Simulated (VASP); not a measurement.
Crystal: NiCl4.

```
CELL_PARAMETERS angstrom
3.96838 4.16707 0.00000
3.96838 -4.16707 0.00000
0.00000 0.00000 -3.56348
ATOMIC_POSITIONS crystal
Cl 0.18940 0.81060 0.50000
Cl 0.81060 0.18940 0.50000
Cl 0.28520 0.28520 0.00000
Cl 0.71480 0.71480 0.00000
Ni 0.00000 0.00000 0.00000
```

Program: VASP 6.6.1. Alike in all runs: task single point; no spin polarisation; cell as given; k mesh 3 × 3 × 5; cutoff (eV) 520; smearing fermi-dirac 0.1 eV.

Question: Order these runs on this cell by their pressure, lowest first.
A. level PBE; potentials or basis VASP PAW PBE potentials, release 64 (Cl, Ni)
B. level LDA; potentials or basis VASP PAW LDA potentials, release 64 (Cl, Ni)
C. level PBEsol; potentials or basis VASP PAW PBE potentials, release 64 (Cl, Ni)

Answer: B (-8.7 GPa), C (-6.4 GPa), A (-3.6 GPa).

Caveats: all runs use coarse meshes; the run has no spin polarisation; the PAW data sets were made with another functional, which shifts forces and pressure a little (at least some runs).

Wall time of the runs with 5 atoms in the input: LDA single point, 95 s; PBEsol single point, 1.7 min; PBE single point, 1.7 min. They ran on one MPI rank of Intel Xeon 8259CL. Launch command: `mpirun -np 1 vasp_std > vasp.out`. Each time covers all that its run computed. The hosts were shared with other jobs.
